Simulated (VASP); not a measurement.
Al2O3, 40 atoms in the cell. The typed cell holds 40 atoms: a = 5.181 Å, b = 10.361 Å, c = 10.361 Å, α = 55.29°, β = 55.29°, γ = 55.29°. 

| Item | Value |
| --- | --- |
| Program | VASP 6.6.1 |
| Task | single point |
| Functional | PBE |
| Potentials or basis | VASP PAW PBE potentials, release 64 (Al, O) |
| Cutoff | 700 eV |
| k mesh | 1 × 1 × 1, shifted |
| Occupations | fermi-dirac, width 0.01 eV |
| Spin | no spin polarisation |
| Dipole correction | no |
| Mended | yes |
| Further INCAR settings | LREAL = Auto; ALGO = Normal; EDIFF = 1e-06; NBANDS = 122; ISYM = -1 |

Potentials or basis: VASP PAW PBE potentials, release 64 (Al, O).

Launch:

```bash
$ cat potpaw_PBE.64/Al/POTCAR potpaw_PBE.64/O/POTCAR > POTCAR
$ mpirun -np 1 vasp_std > vasp.out
```

Hardware: 1 thread of Intel(R) Xeon(R) Platinum 8175M CPU @ 2.50GHz (Skylake/Cascade Lake) (shared host).

Q: How long does it take, and how much memory?

A: Wall time 5 min on 1 thread of Intel(R) Xeon(R) Platinum 8175M CPU @ 2.50GHz (Skylake/Cascade Lake) (shared host), peak memory 0.71 GiB. Counts: scf iterations 15, k points 1.
